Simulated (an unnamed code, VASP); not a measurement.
## ZnSiP2: VASP beside the unnamed code

```xyz
8
Lattice="-2.6867 2.6867 5.2300 2.6867 -2.6867 5.2300 2.6867 2.6867 -5.2300" Properties=species:S:1:pos:R:3 pbc="T T T"
Zn    0.0000    2.6867    2.6150
Zn    0.0000    0.0000    0.0000
P     1.3434   -1.2504    3.9225
P     1.3434    3.9371   -1.3075
P     1.2504    1.3434    6.5375
P     1.4363    1.3434    1.3075
Si    2.6867    0.0000    2.6150
Si    0.0000    0.0000    5.2300
```

Alike in both runs: functional r2SCAN; k mesh 5 × 5 × 5; occupations fermi-dirac, width 0.05 eV; no spin polarisation.

|  | VASP | unnamed code |
| --- | --- | --- |
| version | VASP 6.6.1 | unnamed code |
| potentials or method | VASP PAW PBE potentials, release 64 (Zn, P, Si) | unnamed-code PAW |
| plane-wave cutoff (eV) | 550 | 500 |
| valence electrons in the cell | 52 | 52 |
| task | single point | band structure |

|  | VASP | unnamed code | unnamed code less VASP |
| --- | --- | --- | --- |
| gap on the k mesh at the Fermi level (eV) | 1.57 | 1.56 | -0.012 |
| least direct gap on the mesh (eV) | 1.57 | 1.56 | -0.012 |
| pressure (GPa) | 0.0 | 0.2 | +0.24 |
| rms of the force components (eV/Å) | 0.001 | 0.016 | +0.0150 |

VASP's potentials were made for PBE, not for r2SCAN. Atom by atom the forces differ by 0.016 eV/Å (rms over components).

Run times:

- unnamed code: 11 s of wall time on 4 threads of an Intel Xeon 6975P-C (Granite Rapids), started by `dft run input.yaml --threads 4 --pin off --max-ram 11264MiB --backend cpu --events-out ev --progress --plain --runs-dir out`.

Each run was timed once on a host shared with other jobs, which can slow it. A run may also have computed things that aren't shown. The unnamed code was a development build. These times show the scale of the cost.
